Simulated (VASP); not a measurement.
A run of VASP 6.6.1:

The input INCAR:

```
SYSTEM = NaB
  PREC = Accurate
  ENCUT = 500
  EDIFF = 1E-6
  ISMEAR = 1
  SIGMA = 0.1
  LREAL = .False.
  LASPH = .True.
  NELM = 120
  ALGO = Normal
  ISIF = 2
  LWAVE = .False.
  LCHARG = .False.
  GGA = CA
  NBANDS = 12
  GGA_COMPAT = .False.
```

File KPOINTS:

```
Automatic mesh
0
Gamma
  7 7 7
  0 0 0
```

Contents of POSCAR:

```
NaB
1.0
    0.0000000000      2.6613144126      2.6613144126
    2.6613144126      0.0000000000      2.6613144126
    2.6613144126      2.6613144126      0.0000000000
Na B
1 1
Direct
    0.0000000000      0.0000000000      0.0000000000
    0.5000000000      0.5000000000      0.5000000000
```

Potentials or basis: VASP PAW LDA potentials, release 64 (Na_pv, B).

Launch:

```console
$ cat potpaw_LDA.64/Na_pv/POTCAR potpaw_LDA.64/B/POTCAR > POTCAR
$ mpirun -np 1 vasp_std > vasp.out
```

Hardware: 1 thread of Intel Xeon 8481C (shared host).

Problem. Estimate the wall time of this run.

Solution. Wall time 8.8 s on 1 thread of Intel Xeon 8481C, on a shared host, peak memory 0.13 GiB. Counts: scf iterations 10, k points 20.
